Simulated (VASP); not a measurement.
Here is a VASP 6.6.1 calculation.

INCAR

```
ALGO     = Normal         # electronic algorithm
EDIFF    = 1E-6           # SCF threshold, eV
ENCUT    = 500            # plane-wave cutoff, eV
GGA_COMPAT= F            
ISIF     = 2              # what is computed and relaxed
ISMEAR   = 0              # smearing method
LASPH    = T              # aspherical terms in the spheres
LCHARG   = F              # write CHGCAR
LREAL    = F              # projectors in reciprocal space
LWAVE    = F              # write WAVECAR
NBANDS   = 46             # bands
NELM     = 120            # most SCF steps
PREC     = Accurate       # precision mode
SIGMA    = 0.02           # smearing width, eV
```

The input KPOINTS:

```
k-points
0
Gamma
  8 6 6
```

The input POSCAR:

```
CdSe
1.0
    4.2523470248      0.0000000000      0.0000000000
    0.0000000000      6.9293693649      0.0000000000
    0.0000000000      0.0000000000      7.3597896888
Cd Se
4 4
Direct
    0.5000000000     -0.0004892716      0.0000031729
    1.0000000000      0.4995107284      0.1666634938
    1.0000000000     -0.0004892716      0.5000031729
    0.5000000000      0.4995107284      0.6666634938
    0.5000000000      0.6234892716      0.0001063966
    1.0000000000      0.1234892716      0.1665602701
    1.0000000000      0.6234892716      0.5001063966
    0.5000000000      0.1234892716      0.6665602701
```

Potentials or basis: VASP PAW LDA potentials, release 64 (Cd, Se).

Run with:

```bash
$ cat potpaw_LDA.64/Cd/POTCAR potpaw_LDA.64/Se/POTCAR > POTCAR
$ mpirun -np 1 vasp_std > vasp.out
```

Task: What does it give for the pressure?

Result: 0.5 GPa.

Task: What does it give for the largest force?

Result: 0.006 eV/Å.

Stress tensor (GPa, compression positive):
```
0.46 0.00 0.00
0.00 0.56 0.00
0.00 0.00 0.48
```

Cost: the LDA single point behind this (8 atoms in its input) took 20 min (wall time) on one MPI rank of Intel Xeon 8259CL. The host was shared with other jobs.
